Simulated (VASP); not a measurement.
LiH21O11, 33 atoms in the cell. The cell holds a disordered packing, 33 atoms: a = 6.765 Å, b = 6.765 Å, c = 6.765 Å, α = 90.00°, β = 90.00°, γ = 90.00°. 

```yaml
Program: VASP 6.6.1
Task: single point
Functional: LDA
Potentials_or_basis: VASP PAW LDA potentials, release 64 (O, H, Li_sv)
Cutoff: 650 eV
k_mesh: 1 × 1 × 1
Occupations: fermi-dirac, width 0.02 eV
Spin: no spin polarisation
Dipole_correction: no
Further_INCAR_settings: LREAL = Auto; ALGO = Normal; EDIFF = 1e-06; NBANDS = 67
```

Potentials or basis: VASP PAW LDA potentials, release 64 (O, H, Li_sv).

Command:

```bash
$ cat potpaw_LDA.64/O/POTCAR potpaw_LDA.64/H/POTCAR potpaw_LDA.64/Li_sv/POTCAR > POTCAR
$ mpirun -np 1 vasp_gam > vasp.out
```

Hardware: 1 thread of Intel Xeon 8481C (shared host).

Problem. How long does it take, and how much memory?

Solution. Wall time 79 s on 1 thread of Intel Xeon 8481C, with other jobs on the host, peak memory 0.3 GiB. Counts: scf iterations 16, k points 1.
